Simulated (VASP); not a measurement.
Set up this calculation in VASP 6.6.1, as the native input.

```
Task                   : single point
Functional             : PBEsol
Potentials or basis    : VASP PAW PBE potentials, release 64 (Rb_sv, Cl)
Cutoff                 : 500 eV
k mesh                 : 7 × 7 × 7
Occupations            : methfessel-paxton, width 0.15 eV
Spin                   : collinear spin, ferromagnetic start
Starting moments       : [0.5, 0.0] μB
Dipole correction      : no
Further INCAR settings : ALGO = Normal; EDIFF = 1e-06; NBANDS = 19
```

The structure of RbCl lies in POSCAR:

```
RbCl
1.0
    0.0000000000      3.2740000000      3.2740000000
    3.2740000000      0.0000000000      3.2740000000
    3.2740000000      3.2740000000      0.0000000000
Rb Cl
1 1
Direct
    0.0000000000      0.0000000000      0.0000000000
    0.5000000000      0.5000000000      0.5000000000
```

The input as run:

INCAR

```
ALGO     = Normal         # electronic algorithm
EDIFF    = 1E-6           # SCF threshold, eV
ENCUT    = 500            # plane-wave cutoff, eV
GGA      = PS             # functional
GGA_COMPAT= False        
ISIF     = 2              # what is computed and relaxed
ISMEAR   = 1              # smearing method
ISPIN    = 2              # spin polarisation
LASPH    = True           # aspherical terms in the spheres
LCHARG   = False          # write CHGCAR
LORBIT   = 11             # projections on sites
LREAL    = False          # projectors in reciprocal space
LWAVE    = False          # write WAVECAR
MAGMOM   = 0.5 0          # initial moments
NBANDS   = 19             # bands
NELM     = 200            # most SCF steps
PREC     = Accurate       # precision mode
SIGMA    = 0.15           # smearing width, eV
```

KPOINTS

```
k-points
0
Gamma
  7 7 7
```

Potentials or basis: VASP PAW PBE potentials, release 64 (Rb_sv, Cl).

Command:

```sh
$ cat potpaw_PBE.64/Rb_sv/POTCAR potpaw_PBE.64/Cl/POTCAR > POTCAR
$ mpirun -np 1 vasp_std > vasp.out
```

Results of the run:

```
Pressure                                              : -0.1 GPa
Band gap on the k mesh                                : 4.89 eV, direct
Net moment                                            : 0.00 μB per cell
Valence electrons inside the program's atomic spheres : Rb 7.32; Cl 5.12
```

Caveat: the PAW data sets were made with another functional, which shifts forces and pressure a little.

It took 2.2 min on 1 thread of AMD EPYC 7R13 (shared host), peak memory 0.22 GiB.
